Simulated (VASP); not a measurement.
# HfS2 in VASP: a series of runs

Runs on HfS2. Level: PBE+D3(BJ). Tasks: single point.

Program: VASP 6.6.1. These are calculated values, not measurements. Logs are shortened: lines on timing, memory, paths and dates and some standing lists are left out, and cuts for length are marked.

### Step 1. The cell of the first run

The cell holds a slab with vacuum, 6 atoms: a = 3.513 Å, b = 3.513 Å, c = 23.780 Å, α = 90.00°, β = 90.00°, γ = 120.00°.

### Step 2. Single point, PBE+D3(BJ)

INCAR reads:

```
SYSTEM = HfS2
PREC = Accurate ; ENCUT = 400
EDIFF = 1E-6 ; ISMEAR = 0
SIGMA = 0.05 ; LREAL = .FALSE.
LASPH = .TRUE. ; NELM = 120
ALGO = Normal ; ISIF = 2
LWAVE = .FALSE. ; LCHARG = .TRUE.
LDIPOL = .TRUE. ; IDIPOL = 3
DIPOL = 0.5 0.5 0.421 ; GGA = PE
IVDW = 12 ; LELF = .TRUE.
LVHAR = .TRUE. ; LVACPOTAV = .TRUE.
NBANDS = 31 ; GGA_COMPAT = .FALSE.
NELMDL = -8
```

KPOINTS reads:

```
Automatic mesh
0
G
  9 9 1
  0 0 0
```

POSCAR reads:

```
HfS2
1.0
    3.5128934841      0.0000000000      0.0000000000
   -1.7564467420      3.0422549980      0.0000000000
    0.0000000000      0.0000000000     23.7800055564
Hf S
2 4
Direct
    0.0000000000      0.0000000000      0.2552565169
    0.6666666667      1.3333333333      0.5866274562
    0.3333333333      0.6666666667      0.3212784270
    0.3333333333      0.6666666667      0.1892346068
    0.3333333333      0.6666666667      0.6526493663
    0.3333333333      0.6666666667      0.5206055461
```

Potentials or basis: VASP PAW PBE potentials, release 64 (Hf_pv, S).

Started as:

```
$ cat potpaw_PBE.64/Hf_pv/POTCAR potpaw_PBE.64/S/POTCAR > POTCAR
$ mpirun -np 1 vasp_std > vasp.out
```

OUTCAR:

```text
SYSTEM = HfS2
   PREC = Accurate
   ENCUT = 400
   EDIFF = 1E-6
   ISMEAR = 0
   LREAL = .FALSE.
   LASPH = .TRUE.
   NELM = 120
   ISIF = 2
   GGA = PE
   IVDW = 12
   NELMDL = -8
 IVDW          = 12

 ion  position               nearest neighbor table
   1  0.000  0.000  0.255-   4 2.56   3 2.56   4 2.56   3 2.56   4 2.56   3 2.56
   2  0.667  0.333  0.587-   5 2.56   6 2.56   5 2.56   6 2.56   5 2.56   6 2.56
   3  0.333  0.667  0.321-   1 2.56   1 2.56   1 2.56
   4  0.333  0.667  0.189-   1 2.56   1 2.56   1 2.56
   5  0.333  0.667  0.653-   2 2.56   2 2.56   2 2.56
   6  0.333  0.667  0.521-   2 2.56   2 2.56   2 2.56

  LATTYP: Found a hexagonal cell.
 ALAT       =     3.5128934841
 C/A-ratio  =     6.7693500142

  Lattice vectors:

 A1 = (   3.5128934841,   0.0000000000,   0.0000000000)
 A2 = (  -1.7564467420,   3.0422549980,   0.0000000000)
 A3 = (   0.0000000000,   0.0000000000,  23.7800055564)

Analysis of symmetry for initial positions (statically):
=====================================================================
 Subroutine PRICEL returns:
 Original cell was already a primitive cell.

 Routine SETGRP: Setting up the symmetry group for a
 hexagonal supercell.

 Subroutine GETGRP returns: Found 12 space group operations
 (whereof  6 operations were pure point group operations)
 out of a pool of 24 trial point group operations.

The static configuration has the point symmetry C_3v.
 The point group associated with its full space group is D_3d.

Analysis of symmetry for dynamics (positions and initial velocities):
=====================================================================
 Subroutine PRICEL returns:
 Original cell was already a primitive cell.

 Routine SETGRP: Setting up the symmetry group for a
 hexagonal supercell.

 Subroutine GETGRP returns: Found 12 space group operations
 (whereof  6 operations were pure point group operations)
 out of a pool of 24 trial point group operations.

The dynamic configuration has the point symmetry C_3v.
 The point group associated with its full space group is D_3d.

 Subroutine INISYM returns: Found 12 space group operations
 (whereof  6 operations are pure point group operations),
 and found     1 'primitive' translations

----------------------------------------------------------------------------------------

                                     Primitive cell

  volume of cell :     254.1397

  direct lattice vectors                    reciprocal lattice vectors
     3.512893484  0.000000000  0.000000000     0.284665620  0.164351772  0.000000000
    -1.756446742  3.042254998  0.000000000     0.000000000  0.328703544  0.000000000
     0.000000000  0.000000000 23.780005556     0.000000000  0.000000000  0.042052135

  length of vectors
     3.512893484  3.512893484 23.780005556     0.328703544  0.328703544  0.042052135

  position of ions in fractional coordinates (direct lattice)
     0.000000000  0.000000000  0.255256517
     0.666666667  0.333333333  0.586627456
     0.333333333  0.666666667  0.321278427
     0.333333333  0.666666667  0.189234607
     0.333333333  0.666666667  0.652649366
     0.333333333  0.666666667  0.520605546

  ion indices of the primitive-cell ions
   primitive index   ion index
                 1           1
                 2           2
                 3           3
                 4           4
                 5           5
                 6           6

----------------------------------------------------------------------------------------

 KPOINTS: Automatic mesh

Automatic generation of k-mesh.
 Grid dimensions read from file:
 generate k-points for:    9    9    1

 Generating k-lattice:

  Cartesian coordinates                     Fractional coordinates (reciprocal lattice)
     0.031629513  0.018261308  0.000000000     0.111111111  0.000000000  0.000000000
     0.000000000  0.036522616  0.000000000     0.000000000  0.111111111  0.000000000
     0.000000000  0.000000000  0.042052135     0.000000000  0.000000000  1.000000000

  Length of vectors
     0.036522616  0.036522616  0.042052135

  Shift w.r.t. Gamma in fractional coordinates (k-lattice)
     0.000000000  0.000000000  0.000000000

 Subroutine IBZKPT returns following result:
 ===========================================

 Found     12 irreducible k-points:

 Following reciprocal coordinates:
            Coordinates               Weight
  0.000000  0.000000  0.000000      1.000000
  0.111111 -0.000000  0.000000      6.000000
  0.222222  0.000000  0.000000      6.000000
  0.333333 -0.000000  0.000000      6.000000
  0.444444  0.000000  0.000000      6.000000
  0.111111  0.111111  0.000000      6.000000
  0.222222  0.111111  0.000000     12.000000
  0.333333  0.111111  0.000000     12.000000
  0.444444  0.111111  0.000000      6.000000
  0.222222  0.222222  0.000000      6.000000
  0.333333  0.222222  0.000000     12.000000
  0.333333  0.333333  0.000000      2.000000
   k-points           NKPTS =     12   k-points in BZ     NKDIM =     12   number of bands    NBANDS=     31
   number of dos      NEDOS =    301   number of ions     NIONS =      6
   total plane-waves  NPLWV =  92160
   dimension x,y,z NGX =    24 NGY =   24 NGZ =  160
   dimension x,y,z NGXF=    48 NGYF=   48 NGZF=  320
   ions per type =               2   4
   NGX,Y,Z   is equivalent  to a cutoff of  11.36, 11.36, 11.19 a.u.
   NGXF,Y,Z  is equivalent  to a cutoff of  22.72, 22.72, 22.37 a.u.
 SYSTEM =  HfS2
   PREC   = accura    normal or accurate (medium, high low for compatibility)
   ISTART =      0    job   : 0-new  1-cont  2-samecut
   ICHARG =      2    charge: 1-file 2-atom 10-const
   ISPIN  =      1    spin polarized calculation?
   LNONCOLLINEAR =      F non collinear calculations
   LSORBIT =      F    spin-orbit coupling
   LASPH  =      T    aspherical Exc in radial PAW
   ENCUT  =  400.0 eV  29.40 Ry    5.42 a.u.   5.73  5.73 38.78*2*pi/ulx,y,z
   NELM   =    120;   NELMIN=  2; NELMDL= -8     # of ELM steps
   EDIFF  = 0.1E-05   stopping-criterion for ELM
   LREAL  =      F    real-space projection
   EDIFFG = 0.1E-04   stopping-criterion for IOM
   NSW    =      0    number of steps for IOM
   IBRION =     -1    ionic relax: 0-MD 1-quasi-New 2-CG
   NFREE  =      0    steps in history (QN), initial steepest desc. (CG)
   ISIF   =      2    stress and relaxation
   ISYM   =      2    0-nonsym 1-usesym 2-fastsym
   POTIM  = 0.5000    time-step for ionic-motion
   TEBEG  =    0.0;   TEEND  =   0.0 temperature during run
   PSTRESS=    0.0 pullay stress
   NELECT =      44.0000    total number of electrons
   NUPDOWN=      -1.0000    fix difference up-down
   EMIN   =  10.00;   EMAX   =-10.00  energy-range for DOS
   EFERMI =   0.00;   METHOD = LEGACY
   ISMEAR =     0;   SIGMA  =   0.05  broadening in eV -4-tet -1-fermi 0-gaus
   EFERMI_NEDOS =   21; number of points for ismear=-14 and -15
   IALGO  =     38    algorithm
   IMIX   =      4    mixing-type and parameters
     AMIX     =   0.40;   BMIX     =  1.00
     AMIX_MAG =   1.60;   BMIX_MAG =  1.00
  volume/ion in A,a.u.               =      42.36       285.84
  Fermi-wavevector in a.u.,A,eV,Ry     =   0.912434  1.724251 11.327342  0.832536
  Thomas-Fermi vector in A             =   2.036829
   LORBIT       =      0    0 simple, 1 ext, 2 COOP (PROOUT), +10 PAW based schemes
   GGA     = PE    functional components
   LHFCALC =     F    Hartree Fock is set to
   AEXX    =    0.0000 exact exchange contribution
   IVDW    =    12    specifies the selected vdW correction
   LEPSILON=     F    determine dielectric tensor
   LRPA    =     F    only Hartree local field effects (RPA)
 non-spin polarized calculation
 Gauss-broadening in eV      SIGMA  =   0.05
  energy-cutoff  :      400.00
  volume of cell :      254.14
 maximum number of plane-waves:      4636
 NGX is ok and might be reduce to    24
   NGX = 11   NGY = 11   NGZ = 77

 dipolmoment           0.000000      0.000000      0.000143 electrons x Angstroem

 number of electron      43.9999994 magnetization

 dipolmoment           0.000000      0.000000     -0.000004 electrons x Angstroem

 Free energy of the ion-electron system (eV)
  ---------------------------------------------------
  ext. energy  EPLUGINS =         0.00000000
  ---------------------------------------------------
  free energy    TOTEN  =       -44.54338271 eV

  energy without entropy =      -44.54338271  energy(sigma->0) =      -44.54338271

 E-fermi :  -1.4553     XC(G=0):  -5.6321

 val. band max:       -1.7229458435   @ k =   0.1111   0.1111   0.0000
 cond. band min:      -0.6717130001   @ k =   0.4444   0.0000   0.0000
 fundamental gap:      1.0512328434
 Fermi energy:        -1.4552986914

 k-point     1 :       0.0000    0.0000    0.0000
  band No.  band energies     occupation
      1     -31.9041      2.00000
      2     -31.9040      2.00000
      3     -31.8819      2.00000
      4     -31.8819      2.00000
      5     -31.8818      2.00000
      6     -31.8818      2.00000
[... 23 lines left out ...]
     30       2.6155      0.00000
     31       2.6162      0.00000

 k-point     2 :       0.1111   -0.0000    0.0000
  band No.  band energies     occupation
      1     -31.9126      2.00000
      2     -31.9126      2.00000
      3     -31.8980      2.00000
      4     -31.8980      2.00000
      5     -31.8888      2.00000
      6     -31.8888      2.00000
[... 23 lines left out ...]
     30       2.6305      0.00000
     31       2.9422      0.00000

 k-point     3 :       0.2222    0.0000    0.0000
  band No.  band energies     occupation
      1     -31.9895      2.00000
      2     -31.9895      2.00000
      3     -31.9064      2.00000
      4     -31.9063      2.00000
      5     -31.8827      2.00000
      6     -31.8827      2.00000
[... 295 lines left out ...]
     30       3.9981      0.00000
     31       4.6795      0.00000

 k-point    12 :       0.3333    0.3333    0.0000
  band No.  band energies     occupation
      1     -32.0774      2.00000
      2     -32.0774      2.00000
      3     -32.0422      2.00000
      4     -32.0422      2.00000
      5     -31.8458      2.00000
      6     -31.8458      2.00000
[... 23 lines left out ...]
     30       4.2866      0.00000
     31       4.9710      0.00000

------------------------ aborting loop because EDIFF is reached ----------------------------------------

 Edisp (eV)   -1.50737

 E8    (eV) :    -0.6717

  FORCE on cell =-STRESS in cart. coord.  units (eV):
  Direction    XX          YY          ZZ          XY          YZ          ZX
  --------------------------------------------------------------------------------------
  -------------------------------------------------------------------------------------
  Total      -0.55255    -0.55255    -0.85059    -0.00000     0.00000    -0.00000
  in kB      -3.48343    -3.48343    -5.36238    -0.00000     0.00000    -0.00000
  external pressure =       -4.11 kB  Pullay stress =        0.00 kB

 VOLUME and BASIS-vectors are now :
 -----------------------------------------------------------------------------
  energy-cutoff  :      400.00
  volume of cell :      254.14
      direct lattice vectors                 reciprocal lattice vectors
     3.512893484  0.000000000  0.000000000     0.284665620  0.164351772  0.000000000
    -1.756446742  3.042254998  0.000000000     0.000000000  0.328703544  0.000000000
     0.000000000  0.000000000 23.780005556     0.000000000  0.000000000  0.042052135

 POSITION                                       TOTAL-FORCE (eV/Angst)
 -----------------------------------------------------------------------------------
      0.00000      0.00000      6.07000         0.000000     -0.000000      0.020271
      1.75645      1.01408     13.95000        -0.000000      0.000000     -0.020271
     -0.00000      2.02817      7.64000        -0.000000      0.000000     -0.028622
     -0.00000      2.02817      4.50000         0.000000      0.000000      0.067997
     -0.00000      2.02817     15.52001        -0.000000     -0.000000     -0.067997
     -0.00000      2.02817     12.38000         0.000000      0.000000      0.028622
 -----------------------------------------------------------------------------------
    total drift:                                0.000000     -0.000000     -0.000119

  FREE ENERGIE OF THE ION-ELECTRON SYSTEM (eV)
  ---------------------------------------------------
  free  energy   TOTEN  =       -46.0507478116 eV

  energy  without entropy=      -46.0507478116  energy(sigma->0) =      -46.05074781

 vacuum level on the upper side and lower side of the slab         5.124         5.124
```

It took 2.2 min on 1 thread of Intel Xeon 8481C, shared host; peak memory 0.3 GiB.

Results:

* Free energy: -46.0507 eV
* Largest force: 0.068 eV/Å
* Band gap on the k mesh: 1.05 eV (least direct gap 1.39 eV)
* Dispersion energy per atom: -0.251 eV

Forces in eV/Å, atoms in the order of the input:
```
Hf   0.000  0.000  0.020
Hf   0.000  0.000 -0.020
S    0.000  0.000 -0.029
S    0.000  0.000  0.068
S    0.000  0.000 -0.068
S    0.000  0.000  0.029
```

Levels at points of the mesh, in eV from the valence-band top:
| k point | band 18 | band 19 | band 20 | band 21 | band 22 | band 23 | band 24 | band 25 | band 26 | band 27 |
| --- | --- | --- | --- | --- | --- | --- | --- | --- | --- | --- |
| (0.00, 0.00, 0.00) | -0.42 | -0.42 | -0.42 | -0.42 | -0.29 | 2.66 | 2.80 | 4.33 | 4.33 | 4.33 |

Caveat: spin-orbit coupling is left out, which moves the levels of the heavy elements.

[end of part 1 of 2]
